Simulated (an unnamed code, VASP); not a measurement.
# Two plane-wave programs on Na

The input INCAR:

```
SYSTEM = Na
PREC     = Accurate       ! precision mode
ENCUT    = 520            ! plane-wave cutoff, eV
EDIFF    = 1E-6           ! SCF threshold, eV
ISMEAR   = 0              ! smearing method
SIGMA    = 0.15           ! smearing width, eV
LREAL    = .FALSE.        ! projectors in reciprocal space
LASPH    = .TRUE.         ! aspherical terms in the spheres
NELM     = 60             ! most SCF steps
ALGO     = Normal         ! electronic algorithm
ISIF     = 2              ! what is computed and relaxed
LWAVE    = .FALSE.        ! write WAVECAR
LCHARG   = .FALSE.        ! write CHGCAR
GGA      = PS             ! functional
NBANDS   = 10             ! bands
```

File KPOINTS:

```
Automatic mesh
0
G
  16 16 16
  0 0 0
```

File POSCAR:

```
Na
1.0
   -2.0116250000      2.0116250000      2.0645625000
    2.0116250000     -2.0116250000      2.0645625000
    2.0116250000      2.0116250000     -2.0645625000
Na
1
Direct
    0.0000000000      0.0000000000      0.0000000000
```

Input for the unnamed code:

```yaml
crystal:
  lattice:
    - [-2.011625, 2.011625, 2.0645625]
    - [2.011625, -2.011625, 2.0645625]
    - [2.011625, 2.011625, -2.0645625]
  atoms:
    - { symbol: Na, position: [0.0, 0.0, 0.0] }
basis:
  ecutwfc: 420
kpoints:
  mp_grid: { grid: [16, 16, 16] }
hamiltonian:
  xc: pbesol
scf:
  occupations: { method: gaussian, width: 0.15 }
output:
  forces: true
  stress: true
  eigenvalues: true
```

Change from the starting cell: strain -0.050 along x and y, -0.025 along z, atoms carried along.

Alike in both runs: task single point; functional PBEsol; k mesh 16 × 16 × 16; occupations gaussian, width 0.15 eV; no spin polarisation.

|  | VASP | unnamed code |
| --- | --- | --- |
| version | VASP 6.6.1 | unnamed code |
| potentials or method | VASP PAW PBE potentials, release 64 (Na_pv) | scalar-relativistic, plane waves, PAW |
| plane-wave cutoff (eV) | 520 | 420 |
| valence electrons in the cell | 7 | 9 |

The unnamed code gave:

```
gap on the k mesh at the Fermi level (eV) : none
pressure (GPa)                            : 0.8
```

Problem. What did VASP give for the same quantities?

Solution. gap on the k mesh at the Fermi level (eV): none; pressure (GPa): 0.7.

VASP's potentials were made for PBE, not for PBEsol. A gap of «none» marks a metal or a gap that the smearing closes. With one functional, cell and mesh, what is left measures potentials, basis and numerics. VASP's potentials hold 7 valence electrons a cell and the unnamed code's 9, so a difference there can come from the potentials and not from the codes.
